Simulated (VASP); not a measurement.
Input of a VASP 6.6.1 run:

The input POSCAR:

```
ZrO2
1.0
   -1.9960875535      1.9960875535      5.2934416504
    1.9960875535     -1.9960875535      5.2934416504
    1.9960875535      1.9960875535     -5.2934416504
Zr O
2 4
Direct
    0.0000000000      0.0000000000      0.0000000000
    0.7500000000      0.2500000000      0.5000000000
    0.7977063524      0.7977063524      0.0000000000
    0.2022936476      0.2022936476      0.0000000000
    0.9522936476      0.4522936476      0.5000000000
    0.5477063524      0.0477063524      0.5000000000
```

Contents of INCAR.step1:

```
SYSTEM = ZrO2
PREC     = Accurate       ! precision mode
ENCUT    = 660            ! plane-wave cutoff, eV
ISMEAR   = 0              ! smearing method
SIGMA    = 0.02           ! smearing width, eV
LREAL    = .False.        ! projectors in reciprocal space
LASPH    = .True.         ! aspherical terms in the spheres
NELM     = 120            ! most SCF steps
NBANDS   = 33             ! bands
GGA      = PE             ! functional
ALGO     = Normal         ! electronic algorithm
EDIFF    = 1E-5           ! SCF threshold, eV
LWAVE    = .True.         ! write WAVECAR
LCHARG   = .False.        ! write CHGCAR
GGA_COMPAT= .False.
```

File INCAR.step2:

```
SYSTEM = ZrO2
PREC     = Accurate       ! precision mode
ENCUT    = 660            ! plane-wave cutoff, eV
EDIFF    = 1E-6           ! SCF threshold, eV
ISMEAR   = 0              ! smearing method
SIGMA    = 0.02           ! smearing width, eV
LREAL    = .False.        ! projectors in reciprocal space
LASPH    = .True.         ! aspherical terms in the spheres
NELM     = 120            ! most SCF steps
ALGO     = Normal         ! electronic algorithm
ISIF     = 2              ! what is computed and relaxed
LWAVE    = .False.        ! write WAVECAR
LCHARG   = .True.         ! write CHGCAR
METAGGA  = R2SCAN         ! meta-GGA
LMIXTAU  = .True.       
LELF     = .True.         ! ELF
LVHAR    = .True.       
NBANDS   = 33             ! bands
ISTART   = 1            
GGA_COMPAT= .False.
```

The input KPOINTS:

```
Automatic mesh
0
Gamma
  8 8 8
  0 0 0
```

Potentials or basis: VASP PAW PBE potentials, release 64 (Zr_sv, O).

Launch:

```bash
$ cat potpaw_PBE.64/Zr_sv/POTCAR potpaw_PBE.64/O/POTCAR > POTCAR
$ cp INCAR.step1 INCAR
$ mpirun -np 1 vasp_std > vasp.out
$ cp INCAR.step2 INCAR
$ mpirun -np 1 vasp_std > vasp.out
```

Question: Predict the band gap on the k mesh.

Answer: 4.52 eV (least direct gap 4.74 eV).

Question: Estimate the pressure.

Answer: 4.0 GPa.

Forces in eV/Å, atoms in the order of the input:
```
Zr   0.000  0.000  0.000
Zr   0.000  0.000  0.000
O    0.000  0.000  0.003
O    0.000  0.000 -0.003
O    0.000  0.000 -0.003
O    0.000  0.000  0.003
```

Caveat: the cell stands under pressure; the PAW data sets were made with another functional, which shifts forces and pressure a little. A k mesh can miss the band edges.

Run time: the r2SCAN single point behind this (6 atoms in its input) took 34 min of wall time on one MPI rank of Intel Xeon 8259CL. The host was shared with other jobs.
